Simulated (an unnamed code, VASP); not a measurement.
## Two plane-wave programs on SnSe2

Contents of INCAR:

```
SYSTEM = SnSe2
  PREC = Accurate
  ENCUT = 600
  EDIFF = 1E-7
  ISMEAR = 0
  SIGMA = 0.02
  LREAL = .FALSE.
  LASPH = .TRUE.
  NELM = 100
  ALGO = Normal
  ISIF = 3
  LWAVE = .FALSE.
  LCHARG = .FALSE.
  GGA = PS
  IBRION = 2
  NSW = 100
  EDIFFG = -0.005
```

The input KPOINTS:

```
Automatic mesh
0
G
  12 12 4
  0 0 0
```

File POSCAR:

```
SnSe2
1.0
    3.8418991364      0.0000000000      0.0000000000
   -1.9209495682      3.3271822509      0.0000000000
    0.0000000000      0.0000000000      6.4858801000
Sn Se
1 2
Direct
    0.0000000000      0.0000000000      0.0000000000
    0.6666666700      0.3333333300      0.7570988600
    0.3333333300      0.6666666700      0.2429011400
```

Input for the unnamed code:

```yaml
crystal:
  lattice:
    - [3.8418991364, 0.0, 0.0]
    - [-1.9209495682, 3.3271822509, 0.0]
    - [0.0, 0.0, 6.4858801]
  atoms:
    - { symbol: Sn, position: [0.0, 0.0, 0.0] }
    - { symbol: Se, position: [0.66666667, 0.33333333, 0.75709886] }
    - { symbol: Se, position: [0.33333333, 0.66666667, 0.24290114] }
basis:
  ecutwfc: 420
kpoints:
  mp_grid: { grid: [12, 12, 4] }
hamiltonian:
  xc: pbesol
scf:
  occupations: { method: gaussian, width: 0.02 }
output:
  forces: true
  stress: true
  eigenvalues: true
  write_density: true
  write_potential: true
  elf: true
  volumetric_format: npy
relax:
  adjacent_minimum: "off"
  f_tol: 0.005
  max_steps: 80
  cell: { stress_tol: 0.05 }
```

Alike in both runs: task relaxation of cell and atoms; functional PBEsol; k mesh 12 × 12 × 4; occupations gaussian, width 0.02 eV; no spin polarisation.

|  | VASP | unnamed code |
| --- | --- | --- |
| version | VASP 6.6.1 | unnamed code |
| potentials or method | VASP PAW PBE potentials, release 64 (Sn_d, Se) | scalar-relativistic, plane waves, PAW |
| plane-wave cutoff (eV) | 600 | 420 |
| valence electrons in the cell | 26 | 46 |

```tsv
	VASP	unnamed code	unnamed code less VASP
gap on the k mesh at the Fermi level, each at its own relaxed structure (eV)	0.58	0.60	+0.027
relaxed volume (Å³/atom)	25.86	25.89	+0.034
relaxed length of the cell vector where the two differ most in proportion (Å)	6.141	6.155	+0.0141
```

VASP's potentials were made for PBE, not for PBEsol. VASP's potentials hold 26 valence electrons a cell and the unnamed code's 46, so a difference there can come from the potentials and not from the codes.

Run times:

- unnamed code: 193 s of wall time on 1 thread of an Intel Xeon at 2.5 GHz (Skylake/Cascade Lake), started by `dft run input.yaml --threads 1 --pin off --max-ram 2560MiB --backend cpu --events-out ev --progress --plain --runs-dir out`.

Each run was timed once on a host shared with other jobs, which can slow it. The unnamed code's time covers its whole relaxation, of 8 steps. The unnamed code was a development build. These times show the scale of the cost.
